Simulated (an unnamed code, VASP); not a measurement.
One calculation of SbPd3, two programs

File INCAR:

```
ALGO = Normal
EDIFF = 1E-6
ENCUT = 520
GGA = CA
ISIF = 2
ISMEAR = -1
LASPH = True
LCHARG = True
LELF = True
LREAL = False
LVHAR = True
LWAVE = False
NBANDS = 26
NELM = 80
PREC = Accurate
SIGMA = 0.1
```

File KPOINTS:

```
k-points
0
Gamma
  4 4 4
```

File POSCAR:

```
SbPd3
1.0
   -0.0252000000      3.0739100000      3.3442500000
    3.1556400000     -0.0028600000      3.3219100000
    3.1509600000      3.0468900000      0.0018200000
Sb Pd
1 3
Direct
    0.4995600000      0.4978600000      0.5025400000
    0.7479700000      0.7499100000      0.7455200000
    0.2459100000      0.2551300000      0.2491000000
    0.9976200000      0.0051100000      0.9980000000
```

Input for the unnamed code:

```yaml
crystal:
  lattice:
    - [-0.0252, 3.07391, 3.34425]
    - [3.15564, -0.00286, 3.32191]
    - [3.15096, 3.04689, 0.00182]
  atoms:
    - { symbol: Sb, position: [0.49956, 0.49786, 0.50254] }
    - { symbol: Pd, position: [0.74797, 0.74991, 0.74552] }
    - { symbol: Pd, position: [0.24591, 0.25513, 0.2491] }
    - { symbol: Pd, position: [0.99762, 0.00511, 0.998] }
basis:
  ecutwfc: 540.0
  xc_grid: 2
kpoints:
  mp_grid:
    grid: [4, 4, 4]
hamiltonian:
  xc: lda
scf:
  convergence:
    dr2_threshold: 1.0e-09
  occupations:
    method: fermi_dirac
    width: 0.1
output:
  forces: true
  stress: true
```

Alike in both runs: task single point; functional LDA; k mesh 4 × 4 × 4; occupations fermi-dirac, width 0.1 eV; no spin polarisation.

```csv
,VASP,unnamed code
version,VASP 6.6.1,unnamed code
potentials or method,"VASP PAW LDA potentials, release 64 (Sb, Pd), cutoff 520 eV","plane waves, PAW"
valence electrons in the cell,35,69
```

```tsv
	VASP	unnamed code	unnamed code less VASP
pressure (GPa)	-5.5	-5.8	-0.29
traceless stress, the component that is largest in VASP (GPa)	0.63	0.62	-0.007
rms of the force components (eV/Å)	0.065	0.065	-0.0005
```

LDA's correlation is that of Perdew and Zunger in VASP and of Perdew and Wang (1992) in the unnamed code. Atom by atom the forces differ by 0.001 eV/Å (rms over components). VASP's potentials hold 35 valence electrons a cell and the unnamed code's 69, so a difference there can come from the potentials and not from the codes. The unnamed code's warnings: stress scf threshold loose.

The k mesh is coarse, so the values compare programs but aren't converged. Spin-orbit coupling is off throughout.
